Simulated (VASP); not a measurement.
# MgS (F-43m) in VASP: further runs

The runs below take MgS through single point, with PBEsol.

Everything below comes from runs of VASP 6.6.1. Logs are shortened: lines on timing, memory, paths and dates and some standing lists are left out, and cuts for length are marked.

### 1 The cell of the first run

Symmetry: F-43m, No. 216, cubic system. The conventional cell has a = 5.652 Å, b = 5.652 Å, c = 5.652 Å, α = 90.00°, β = 90.00°, γ = 90.00°. Within 3.2 Å of Mg (site symmetry -43m) lie 4 S at 2.45 Å. Within 3.2 Å of S (site symmetry -43m) lie 4 Mg at 2.45 Å.

### 2 Single point, PBEsol

INCAR

```
PREC     = Accurate       # precision mode
ENCUT    = 600            # plane-wave cutoff, eV
EDIFF    = 1E-6           # SCF threshold, eV
ISMEAR   = 0              # smearing method
SIGMA    = 0.1            # smearing width, eV
LREAL    = False          # projectors in reciprocal space
LASPH    = True           # aspherical terms in the spheres
NELM     = 120            # most SCF steps
ALGO     = Normal         # electronic algorithm
ISIF     = 2              # what is computed and relaxed
LWAVE    = False          # write WAVECAR
LCHARG   = False          # write CHGCAR
GGA      = PS             # functional
NBANDS   = 16             # bands
GGA_COMPAT= False
```

KPOINTS

```
Automatic mesh
0
Gamma
  4 4 4
```

POSCAR

```
MgS
1.0
    3.9962471801      0.0000000000      0.0000000000
    0.0000000000      5.6515469346      0.0000000000
    0.0000000000      0.0000000000      3.9962471801
Mg S
2 2
Direct
    0.0000000000      0.0000000000      0.0000000000
    0.5000000000      0.5000000000      0.4999970000
    0.5000000000      0.2500000000      0.0000000000
    0.0000000000      0.7500000000      0.4999970000
```

Potentials or basis: VASP PAW PBE potentials, release 64 (Mg, S).

Launch:

```bash
$ cat potpaw_PBE.64/Mg/POTCAR potpaw_PBE.64/S/POTCAR > POTCAR
$ mpirun -np 1 vasp_std > vasp.out
```

OUTCAR:

```text
PREC = Accurate
   ENCUT = 600
   EDIFF = 1E-6
   ISMEAR = 0
   LREAL = False
   LASPH = True
   NELM = 120
   ISIF = 2
   GGA = PS

 ion  position               nearest neighbor table
   1  0.000  0.000  0.000-   4 2.45   3 2.45   3 2.45   4 2.45
   2  0.500  0.500  0.500-   3 2.45   4 2.45   4 2.45   3 2.45
   3  0.500  0.250  0.000-   2 2.45   1 2.45   1 2.45   2 2.45
   4  0.000  0.750  0.500-   1 2.45   2 2.45   2 2.45   1 2.45

  LATTYP: Found a simple tetragonal cell.
 ALAT       =     3.9962471801
 C/A-ratio  =     1.4142135558

  Lattice vectors:

 A1 = (  -3.9962471801,   0.0000000000,   0.0000000000)
 A2 = (   0.0000000000,   0.0000000000,   3.9962471801)
 A3 = (   0.0000000000,   5.6515469346,   0.0000000000)

Analysis of symmetry for initial positions (statically):
=====================================================================
 Subroutine PRICEL returns following result:

  LATTYP: Found a face centered cubic cell.
 ALAT       =     5.6515554250

  Lattice vectors:

 A1 = (  -1.9981235901,   2.8257734673,   1.9981355788)
 A2 = (  -0.0000000000,   0.0000000000,   3.9962471801)
 A3 = (   1.9981235900,   2.8257734673,   1.9981116013)

   2 primitive cells build up your supercell.

 Routine SETGRP: Setting up the symmetry group for a
 simple tetragonal supercell.

 Subroutine GETGRP returns: Found  8 space group operations
 (whereof  8 operations were pure point group operations)
 out of a pool of 16 trial point group operations.

The static configuration has the point symmetry D_2d.

Analysis of symmetry for dynamics (positions and initial velocities):
=====================================================================
 Subroutine PRICEL returns following result:

  LATTYP: Found a face centered cubic cell.
 ALAT       =     5.6515554250

  Lattice vectors:

 A1 = (  -1.9981235901,   2.8257734673,   1.9981355788)
 A2 = (  -0.0000000000,   0.0000000000,   3.9962471801)
 A3 = (   1.9981235900,   2.8257734673,   1.9981116013)

   2 primitive cells build up your supercell.

 Routine SETGRP: Setting up the symmetry group for a
 simple tetragonal supercell.

 Subroutine GETGRP returns: Found  8 space group operations
 (whereof  8 operations were pure point group operations)
 out of a pool of 16 trial point group operations.

[... 91 lines left out ...]
   ENCUT  =  600.0 eV  44.10 Ry    6.64 a.u.   7.98 11.29  7.98*2*pi/ulx,y,z
   NELM   =    120;   NELMIN=  2; NELMDL= -5     # of ELM steps
   EDIFF  = 0.1E-05   stopping-criterion for ELM
   LREAL  =      F    real-space projection
   EDIFFG = 0.1E-04   stopping-criterion for IOM
   NSW    =      0    number of steps for IOM
   IBRION =     -1    ionic relax: 0-MD 1-quasi-New 2-CG
   NFREE  =      0    steps in history (QN), initial steepest desc. (CG)
   ISIF   =      2    stress and relaxation
   ISYM   =      2    0-nonsym 1-usesym 2-fastsym
   POTIM  = 0.5000    time-step for ionic-motion
   TEBEG  =    0.0;   TEEND  =   0.0 temperature during run
   PSTRESS=    0.0 pullay stress
   NELECT =      16.0000    total number of electrons
   NUPDOWN=      -1.0000    fix difference up-down
   EMIN   =  10.00;   EMAX   =-10.00  energy-range for DOS
   EFERMI =   0.00;   METHOD = LEGACY
   ISMEAR =     0;   SIGMA  =   0.10  broadening in eV -4-tet -1-fermi 0-gaus
   EFERMI_NEDOS =   21; number of points for ismear=-14 and -15
   IALGO  =     38    algorithm
   IMIX   =      4    mixing-type and parameters
     AMIX     =   0.40;   BMIX     =  1.00
     AMIX_MAG =   1.60;   BMIX_MAG =  1.00
  volume/ion in A,a.u.               =      22.56       152.27
  Fermi-wavevector in a.u.,A,eV,Ry     =   0.919653  1.737893 11.507294  0.845762
  Thomas-Fermi vector in A             =   2.044871
   LORBIT       =      0    0 simple, 1 ext, 2 COOP (PROOUT), +10 PAW based schemes
   GGA     = PS    functional components
   LHFCALC =     F    Hartree Fock is set to
   AEXX    =    0.0000 exact exchange contribution
   IVDW    =     0    specifies the selected vdW correction
   LEPSILON=     F    determine dielectric tensor
   LRPA    =     F    only Hartree local field effects (RPA)
 non-spin polarized calculation
 Gauss-broadening in eV      SIGMA  =   0.10
  energy-cutoff  :      600.00
  volume of cell :       90.26
 maximum number of plane-waves:      3080
 NGX is ok and might be reduce to    32

 number of electron      16.0000001 magnetization

 Free energy of the ion-electron system (eV)
  ---------------------------------------------------
  ext. energy  EPLUGINS =         0.00000000
  ---------------------------------------------------
  free energy    TOTEN  =       -17.82543022 eV

  energy without entropy =      -17.82543022  energy(sigma->0) =      -17.82543022

 E-fermi :   1.4989     XC(G=0):  -8.5963

 val. band max:        1.0397525860   @ k =   0.0000   0.0000   0.0000
 cond. band min:       4.3604812866   @ k =   0.0000   0.0000   0.0000
 fundamental gap:      3.3207287007
 Fermi energy:         1.4989376946

 k-point     1 :       0.0000    0.0000    0.0000
  band No.  band energies     occupation
      1     -10.2475      2.00000
      2      -9.3188      2.00000
      3      -1.8296      2.00000
      4      -0.0163      2.00000
      5      -0.0163      2.00000
      6       1.0391      2.00000
[... 319 lines left out ...]
      3      -1.2933      2.00000
      4      -1.2933      2.00000
      5      -0.8474      2.00000
      6      -0.8474      2.00000
[... 8 lines left out ...]
     15       9.4783      0.00000
     16       9.4783      0.00000

------------------------ aborting loop because EDIFF is reached ----------------------------------------

  FORCE on cell =-STRESS in cart. coord.  units (eV):
  Direction    XX          YY          ZZ          XY          YZ          ZX
  --------------------------------------------------------------------------------------
  -------------------------------------------------------------------------------------
  Total        0.0120165     -0.0709532      0.0120165      0.0000000      0.0000000      0.0000000
  in kB        0.2133119     -1.2595361      0.2133119      0.0000000      0.0000000      0.0000000
  external PRESSURE =      -0.2776374 kB  Pullay stress =       0.0000000 kB

 VOLUME and BASIS-vectors are now :
 -----------------------------------------------------------------------------
  energy-cutoff  :      600.00
  volume of cell :       90.26
      direct lattice vectors                 reciprocal lattice vectors
     3.996247180  0.000000000  0.000000000     0.250234772  0.000000000  0.000000000
     0.000000000  5.651546935  0.000000000     0.000000000  0.176942705  0.000000000
     0.000000000  0.000000000  3.996247180     0.000000000  0.000000000  0.250234772

 POSITION                                       TOTAL-FORCE (eV/Angst)
 -----------------------------------------------------------------------------------
      0.00000      0.00000      0.00000         0.000000     -0.000000      0.000000
      1.99812      2.82577      1.99811         0.000000      0.000000      0.000000
      1.99812      1.41289      0.00000         0.000000      0.000000     -0.000000
      0.00000      4.23866      1.99811        -0.000000     -0.000000      0.000000
 -----------------------------------------------------------------------------------
    total drift:                                0.000000      0.000000      0.006770

  FREE ENERGIE OF THE ION-ELECTRON SYSTEM (eV)
  ---------------------------------------------------
  free  energy   TOTEN  =       -17.8254302185 eV

  energy  without entropy=      -17.8254302185  energy(sigma->0) =      -17.82543022
```

OSZICAR:

```text
N       E                     dE             d eps       ncg     rms          rms(c)
DAV:   1     0.639229692573E+02    0.63923E+02   -0.66324E+03   584   0.905E+02
DAV:   2    -0.126691735545E+02   -0.76592E+02   -0.69348E+02   840   0.141E+02
DAV:   3    -0.187236451321E+02   -0.60545E+01   -0.60298E+01   760   0.421E+01
DAV:   4    -0.187962968544E+02   -0.72652E-01   -0.72643E-01   712   0.573E+00
DAV:   5    -0.187975942257E+02   -0.12974E-02   -0.12973E-02   792   0.764E-01    0.529E+00
DAV:   6    -0.179016922022E+02    0.89590E+00   -0.13229E+00   592   0.529E+00    0.386E+00
DAV:   7    -0.178225102053E+02    0.79182E-01   -0.32686E-01   648   0.266E+00    0.278E+00
DAV:   8    -0.178275060023E+02   -0.49958E-02   -0.28743E-02   600   0.109E+00    0.166E+00
DAV:   9    -0.178252352858E+02    0.22707E-02   -0.37782E-03   672   0.390E-01    0.406E-01
DAV:  10    -0.178254140158E+02   -0.17873E-03   -0.95432E-04   720   0.141E-01    0.290E-02
DAV:  11    -0.178254309816E+02   -0.16966E-04   -0.38030E-05   632   0.340E-02    0.673E-02
DAV:  12    -0.178254299276E+02    0.10540E-05   -0.61009E-06   736   0.125E-02    0.718E-03
DAV:  13    -0.178254302185E+02   -0.29092E-06   -0.25567E-07   488   0.290E-03
   1 F= -.17825430E+02 E0= -.17825430E+02  d E =-.182052E-11
```

stdout:

```text
POSCAR found type information on POSCAR MgS
 POSCAR found :  2 types and       4 ions
 scaLAPACK will be used
 -----------------------------------------------------------------------------
|                                                                             |
|                                                                             |
|     You enforced a specific xc type in the INCAR file but a different       |
|     I HOPE YOU KNOW WHAT YOU ARE DOING!                                     |
|                                                                             |
 -----------------------------------------------------------------------------

 LDA part: xc-table for (Slater+PW92), standard interpolation
 POSCAR, INCAR and KPOINTS ok, starting setup
 FFT: planning ... GRIDC
 FFT: planning ... GRID_SOFT
 FFT: planning ... GRID
 WAVECAR not read
 entering main loop
```

It took 23 s on 1 thread of Intel Xeon (Emerald Rapids), shared host; peak memory 0.22 GiB.

What came out:

| Item | Value |
| --- | --- |
| Free energy | -17.8254 eV |
| Pressure | 0.0 GPa |
| Band gap on the k mesh | 3.32 eV |

Levels at points of the mesh, in eV from the valence-band top:
| k point | band 6 | band 7 | band 8 | band 9 | band 10 | band 11 |
| --- | --- | --- | --- | --- | --- | --- |
| (0.00, 0.00, 0.00) | 0.00 | 0.00 | 0.00 | 3.32 | 3.70 | 5.55 |
| (0.50, 0.00, 0.00) | -1.43 | -0.35 | -0.35 | 6.27 | 6.27 | 6.71 |
| (0.00, 0.50, 0.00) | -0.58 | -0.58 | -0.58 | 5.03 | 5.03 | 6.44 |
| (0.50, 0.50, 0.00) | -0.33 | -0.33 | -0.33 | 5.01 | 5.01 | 7.55 |
| (0.50, 0.00, 0.50) | -1.06 | -1.06 | -1.06 | 3.70 | 3.70 | 5.55 |
| (0.50, 0.50, 0.50) | -1.89 | -1.37 | -1.37 | 5.39 | 5.39 | 7.91 |

Caveat: the PAW data sets were made with another functional, which shifts forces and pressure a little. A k mesh can miss the band edges.

### 3 Single point, PBEsol

INCAR

```
SYSTEM = MgS
PREC = Accurate
ENCUT = 600
EDIFF = 1E-6
ISMEAR = 0
SIGMA = 0.02
LREAL = .False.
LASPH = .True.
NELM = 120
ALGO = Normal
ISIF = 2
LWAVE = .False.
LCHARG = .True.
GGA = PS
LELF = .True.
LVHAR = .True.
NBANDS = 16
GGA_COMPAT = .False.
```

KPOINTS

```
Automatic mesh
0
Gamma
  6 4 6
  0 0 0
```

POSCAR

```
MgS
1.0
    3.9962471801      0.0000000000      0.0000000000
    0.0000000000      5.6515469346      0.0000000000
    0.0000000000      0.0000000000      3.9962471801
Mg S
2 2
Direct
    0.0000000000      0.0000000000      0.0000000000
    0.5000000000      0.5000000000      0.5000000000
    0.5000000000      0.2500000000      0.0000000000
    0.0000000000      0.7500000000      0.5000000000
```

Potentials or basis: VASP PAW PBE potentials, release 64 (Mg, S).

Launch:

```bash
$ cat potpaw_PBE.64/Mg/POTCAR potpaw_PBE.64/S/POTCAR > POTCAR
$ mpirun -np 1 vasp_std > vasp.out
```

OUTCAR:

```text
SYSTEM = MgS
   PREC = Accurate
   ENCUT = 600
   EDIFF = 1E-6
   ISMEAR = 0
   LREAL = .False.
   LASPH = .True.
   NELM = 120
   ISIF = 2
   GGA = PS

 ion  position               nearest neighbor table
   1  0.000  0.000  0.000-   3 2.45   4 2.45   4 2.45   3 2.45
   2  0.500  0.500  0.500-   3 2.45   4 2.45   3 2.45   4 2.45
   3  0.500  0.250  0.000-   1 2.45   2 2.45   2 2.45   1 2.45
   4  0.000  0.750  0.500-   1 2.45   2 2.45   1 2.45   2 2.45

  LATTYP: Found a simple tetragonal cell.
 ALAT       =     3.9962471801
 C/A-ratio  =     1.4142135558

  Lattice vectors:

 A1 = (  -3.9962471801,   0.0000000000,   0.0000000000)
 A2 = (   0.0000000000,   0.0000000000,   3.9962471801)
 A3 = (   0.0000000000,   5.6515469346,   0.0000000000)

Analysis of symmetry for initial positions (statically):
=====================================================================
 Subroutine PRICEL returns following result:

  LATTYP: Found a face centered cubic cell.
 ALAT       =     5.6515469476

  Lattice vectors:

 A1 = (  -1.9981235901,   2.8257734673,   1.9981235901)
[... 186 lines left out ...]

 val. band max:        1.0353312372   @ k =   0.0000   0.0000   0.0000
 cond. band min:       4.3581501922   @ k =   0.0000   0.0000   0.0000
 fundamental gap:      3.3228189550
 Fermi energy:         1.1603177484

 k-point     1 :       0.0000    0.0000    0.0000
  band No.  band energies     occupation
      1     -10.2520      2.00000
      2      -9.3239      2.00000
      3      -1.8321      2.00000
      4      -0.0200      2.00000
      5      -0.0200      2.00000
      6       1.0353      2.00000
[... 433 lines left out ...]
      3      -1.4174      2.00000
      4      -1.4141      2.00000
      5      -1.0026      2.00000
      6      -0.1108      2.00000
[... 8 lines left out ...]
     15      10.6451      0.00000
     16      11.0753      0.00000

 [... further k-points ...]

------------------------ aborting loop because EDIFF is reached ----------------------------------------

  FORCE on cell =-STRESS in cart. coord.  units (eV):
  Direction    XX          YY          ZZ          XY          YZ          ZX
  --------------------------------------------------------------------------------------
  -------------------------------------------------------------------------------------
  Total       -0.0316779     -0.0360679     -0.0316779      0.0000000      0.0000000      0.0000000
  in kB       -0.5623342     -0.6402637     -0.5623342      0.0000000      0.0000000      0.0000000
  external PRESSURE =      -0.5883107 kB  Pullay stress =       0.0000000 kB

 VOLUME and BASIS-vectors are now :
 -----------------------------------------------------------------------------
  energy-cutoff  :      600.00
  volume of cell :       90.26
      direct lattice vectors                 reciprocal lattice vectors
     3.996247180  0.000000000  0.000000000     0.250234772  0.000000000  0.000000000
     0.000000000  5.651546935  0.000000000     0.000000000  0.176942705  0.000000000
     0.000000000  0.000000000  3.996247180     0.000000000  0.000000000  0.250234772

 POSITION                                       TOTAL-FORCE (eV/Angst)
 -----------------------------------------------------------------------------------
      0.00000      0.00000      0.00000        -0.000000      0.000000     -0.000000
      1.99812      2.82577      1.99812         0.000000      0.000000     -0.000000
      1.99812      1.41289      0.00000         0.000000     -0.000000      0.000000
      0.00000      4.23866      1.99812         0.000000     -0.000000      0.000000
 -----------------------------------------------------------------------------------
    total drift:                                0.000000      0.000000      0.000000

  FREE ENERGIE OF THE ION-ELECTRON SYSTEM (eV)
  ---------------------------------------------------
  free  energy   TOTEN  =       -17.8357587545 eV

  energy  without entropy=      -17.8357587545  energy(sigma->0) =      -17.83575875
```

OSZICAR:

```text
N       E                     dE             d eps       ncg     rms          rms(c)
DAV:   1     0.674207646977E+02    0.67421E+02   -0.66763E+03   960   0.916E+02
DAV:   2    -0.122934361604E+02   -0.79714E+02   -0.73063E+02  1392   0.143E+02
DAV:   3    -0.187235009953E+02   -0.64301E+01   -0.64035E+01  1328   0.442E+01
DAV:   4    -0.188015722080E+02   -0.78071E-01   -0.78060E-01  1144   0.591E+00
DAV:   5    -0.188029405056E+02   -0.13683E-02   -0.13682E-02  1312   0.798E-01    0.530E+00
DAV:   6    -0.179111563222E+02    0.89178E+00   -0.13230E+00   984   0.528E+00    0.387E+00
DAV:   7    -0.178329595978E+02    0.78197E-01   -0.32501E-01  1096   0.265E+00    0.278E+00
DAV:   8    -0.178378786975E+02   -0.49191E-02   -0.28698E-02  1024   0.109E+00    0.166E+00
DAV:   9    -0.178355785529E+02    0.23001E-02   -0.37971E-03  1144   0.389E-01    0.417E-01
DAV:  10    -0.178357401057E+02   -0.16155E-03   -0.94299E-04  1160   0.140E-01    0.243E-02
DAV:  11    -0.178357601659E+02   -0.20060E-04   -0.32908E-05  1120   0.321E-02    0.721E-02
DAV:  12    -0.178357585988E+02    0.15672E-05   -0.62178E-06  1192   0.126E-02    0.129E-02
DAV:  13    -0.178357587545E+02   -0.15577E-06   -0.31587E-07   840   0.326E-03
   1 F= -.17835759E+02 E0= -.17835759E+02  d E =-.255500E-20
```

stdout:

```text
POSCAR found type information on POSCAR MgS
 POSCAR found :  2 types and       4 ions
 scaLAPACK will be used
 -----------------------------------------------------------------------------
|                                                                             |
|                                                                             |
|     You enforced a specific xc type in the INCAR file but a different       |
|     I HOPE YOU KNOW WHAT YOU ARE DOING!                                     |
|                                                                             |
 -----------------------------------------------------------------------------

 LDA part: xc-table for (Slater+PW92), standard interpolation
 POSCAR, INCAR and KPOINTS ok, starting setup
 FFT: planning ... GRIDC
 FFT: planning ... GRID_SOFT
 FFT: planning ... GRID
 WAVECAR not read
 entering main loop
```

It took 31 s on 1 thread of Intel Xeon 8481C, shared host; peak memory 0.23 GiB.

Results:

| Item | Value |
| --- | --- |
| Free energy | -17.8358 eV |
| Pressure | -0.1 GPa |
| Band gap on the k mesh | 3.32 eV |

Levels at points of the mesh, in eV from the valence-band top:
| k point | band 5 | band 6 | band 7 | band 8 | band 9 | band 10 | band 11 | band 12 |
| --- | --- | --- | --- | --- | --- | --- | --- | --- |
| (0.00, 0.00, 0.00) | -1.06 | 0.00 | 0.00 | 0.00 | 3.32 | 3.71 | 5.55 | 7.89 |
| (0.50, 0.00, 0.00) | -1.43 | -1.43 | -0.35 | -0.35 | 6.28 | 6.28 | 6.71 | 6.71 |
| (0.00, 0.50, 0.00) | -0.58 | -0.58 | -0.58 | -0.58 | 5.03 | 5.03 | 6.45 | 6.45 |
| (0.50, 0.50, 0.00) | -0.33 | -0.33 | -0.33 | -0.33 | 5.01 | 5.01 | 7.55 | 7.55 |
| (0.50, 0.00, 0.50) | -1.06 | -1.06 | -1.06 | -1.06 | 3.71 | 3.71 | 5.55 | 5.55 |
| (0.50, 0.50, 0.50) | -1.89 | -1.89 | -1.37 | -1.37 | 5.39 | 5.39 | 7.92 | 7.92 |

Caveat: the PAW data sets were made with another functional, which shifts forces and pressure a little. A k mesh can miss the band edges.
